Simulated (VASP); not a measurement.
A run of VASP 6.6.1:

The input INCAR:

```
  ALGO = Normal
  EDIFF = 1E-6
  ENCUT = 520
  GGA = PE
  ISIF = 2
  ISMEAR = 0
  LASPH = T
  LCHARG = F
  LREAL = F
  LWAVE = F
  NBANDS = 20
  NELM = 80
  PREC = Accurate
  SIGMA = 0.1
```

File KPOINTS:

```
k-points
0
Gamma
  12 10 8
```

Contents of POSCAR:

```
B2P
1.0
    3.1665126785      0.0005141682     -0.0001886593
   -0.5301996163      4.0513237860      0.0011524322
   -0.5173467753     -1.3224205541      4.6157768039
B P
4 2
Direct
    0.3310936209      0.5064383287      0.2033013632
    0.9011442764      0.7233824103      0.2815029159
    0.5845882863      0.7445535080      0.9481147431
    0.9976242920      0.0999024258      0.5557308413
    0.5445158686      0.3896126854      0.5717685784
    0.1410336558      0.0361106417      0.9395815581
```

Potentials or basis: VASP PAW PBE potentials, release 64 (B, P).

Run with:

```sh
$ cat potpaw_PBE.64/B/POTCAR potpaw_PBE.64/P/POTCAR > POTCAR
$ mpirun -np 1 vasp_std > vasp.out
```

Hardware: 1 thread of Intel(R) Xeon(R) Platinum 8259CL CPU @ 2.50GHz (Skylake/Cascade Lake), on a shared host.

Q: How long does it take, and how much memory?

A: Run time: 6 min on 1 thread of Intel(R) Xeon(R) Platinum 8259CL CPU @ 2.50GHz (Skylake/Cascade Lake) (shared host), peak memory 0.51 GiB. Counts: scf iterations 14, k points 484.
